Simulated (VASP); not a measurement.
Wanted: the native input for a VASP 6.6.1 run.

```yaml
Task: single point
Functional: PBE
Potentials_or_basis: VASP PAW PBE potentials, release 64 (Sc_sv, P, N)
Cutoff: 520 eV
k_mesh: 6 × 6 × 4
Occupations: gaussian, width 0.1 eV
Spin: no spin polarisation
Dipole_correction: no
Further_INCAR_settings: ALGO = Normal; EDIFF = 1e-07; NBANDS = 33
```

The structure of Sc3PN2 lies in POSCAR:

```
Sc3PN2
1.0
    5.3152153500      0.0000000000      0.0000000000
   -2.6576076800      4.6031115200      0.0000000000
    0.0000000000      0.0000000000      4.0401717800
Sc P N
3 1 2
Direct
    0.5000000000      0.5000000000      0.5000000000
    0.5000000000      0.0000000000      0.5000000000
    0.0000000000      0.5000000000      0.5000000000
    0.0000000000      0.0000000000      0.0000000000
    0.6666666700      0.3333333300      0.0000000000
    0.3333333300      0.6666666700      0.0000000000
```

The cell was generated, and may not be a known phase.

These files were run (other wordings do the same):

INCAR

```
PREC = Accurate ; ENCUT = 520
EDIFF = 1E-7 ; ISMEAR = 0
SIGMA = 0.1 ; LREAL = F
LASPH = T ; NELM = 80
ALGO = Normal ; ISIF = 2
LWAVE = F ; LCHARG = F
GGA = PE ; NBANDS = 33
```

KPOINTS

```
regular mesh
0
Gamma
  6 6 4
```

Potentials or basis: VASP PAW PBE potentials, release 64 (Sc_sv, P, N).

Run with:

```bash
$ cat potpaw_PBE.64/Sc_sv/POTCAR potpaw_PBE.64/P/POTCAR potpaw_PBE.64/N/POTCAR > POTCAR
$ mpirun -np 1 vasp_std > vasp.out
```

It gave:

| Item | Value |
| --- | --- |
| Pressure | -12.2 GPa |
| Band gap on the k mesh | zero (bands 24 and 25 overlap by 0.55 eV) |

Caveat: the k points lie up to 0.39 Å⁻¹ apart, too coarse for converged energies and pressures of a metal.

It took 2.6 min on 1 thread of Intel(R) Xeon(R) Platinum 8259CL CPU @ 2.50GHz (Skylake/Cascade Lake), with other jobs on the host, peak memory 0.24 GiB.
